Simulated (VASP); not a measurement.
A run of VASP 6.6.1:

The input INCAR:

```
PREC = Accurate ; ENCUT = 400
EDIFF = 1E-6 ; ISMEAR = -1
SIGMA = 0.05 ; LREAL = F
LASPH = T ; NELM = 120
ALGO = Normal ; ISIF = 2
LWAVE = F ; LCHARG = F
LDIPOL = T ; IDIPOL = 3
DIPOL = 0.5 0.5 0.492 ; GGA = PS
NBANDS = 31 ; GGA_COMPAT = F
NELMDL = -8
```

The input KPOINTS:

```
regular mesh
0
Gamma
  7 7 1
```

The input POSCAR:

```
Pd2Pt2S
1.0
    2.7668000000      0.0000000000      0.0000000000
   -1.3834000000      2.3961200000      0.0000000000
    0.0000000000      0.0000000000     23.8405550000
Pd Pt S
2 2 1
Direct
    0.0000000000      0.0000000000      0.2957145922
    0.6666673622      0.3333347245      0.4870008270
    0.3333336811      0.6666673622      0.3913577096
    0.0000010434      0.0000020867      0.5826439443
    0.0000010434      0.0000020867      0.7042854078
```

Potentials or basis: VASP PAW PBE potentials, release 64 (Pd, Pt, S).

Command:

```bash
$ cat potpaw_PBE.64/Pd/POTCAR potpaw_PBE.64/Pt/POTCAR potpaw_PBE.64/S/POTCAR > POTCAR
$ mpirun -np 1 vasp_std > vasp.out
```

Hardware: 1 thread of Intel(R) Xeon(R) Platinum 8488C (Sapphire Rapids) (shared host).

Problem. Estimate the wall time of this run.

Solution. Wall time 76 s on 1 thread of Intel(R) Xeon(R) Platinum 8488C (Sapphire Rapids) (shared host), peak memory 0.23 GiB. Counts: scf iterations 37, k points 8.
